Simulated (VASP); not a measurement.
A run of VASP 6.6.1 is set up as follows.

Contents of INCAR:

```
SYSTEM = Au
ALGO = Normal
EDIFF = 1E-6
ENCUT = 400
GGA = PS
GGA_COMPAT = .False.
ISIF = 2
ISMEAR = -1
LASPH = .True.
LCHARG = .False.
LREAL = .False.
LWAVE = .False.
NBANDS = 48
NELM = 120
PREC = Accurate
SIGMA = 0.05
```

File KPOINTS:

```
k-points
0
Gamma
  2 2 2
  0 0 0
```

POSCAR

```
Au
1.0
    0.0000000000      4.0700000000      4.0700000000
    4.0700000000      0.0000000000      4.0700000000
    4.0700000000      4.0700000000      0.0000000000
Au
7
Direct
   -0.0217595823      0.0216482801      0.0713418919
    0.0208691646      0.5542168305     -0.0411047912
    0.0018113022      0.4987990172      0.5100754300
    0.5010674447     -0.0017993857      0.0106605651
    0.4459608108     -0.0208119165      0.5339315725
    0.5028808354      0.4971314496      0.0084176904
    0.5491701474      0.4508158477      0.4900111794
```

Potentials or basis: VASP PAW PBE potentials, release 64 (Au).

Launch:

```console
$ cat potpaw_PBE.64/Au/POTCAR > POTCAR
$ mpirun -np 1 vasp_std > vasp.out
```

Problem. What does it give for the band gap on the k mesh?

Solution. Zero (an odd number of electrons rules out a gap without spin polarisation).

Problem. Predict the pressure.

Solution. -5.4 GPa.

Problem. Estimate the largest force.

Solution. 0.450 eV/Å.

Stress tensor (GPa, compression positive):
```
-6.08 -0.41  0.00
-0.41 -4.08  0.00
 0.00  0.00 -6.00
```

Caveat: the k points lie up to 0.67 Å⁻¹ apart, too coarse for converged energies and pressures of a metal; the PAW data sets were made with another functional, which shifts forces and pressure a little; spin-orbit coupling is left out, which moves the levels of the heavy elements.

Run time: the PBEsol single point behind this (7 atoms in its input) took 44 s of wall time on one MPI rank of Intel Xeon (Emerald Rapids). The host was shared, so the time is rough.
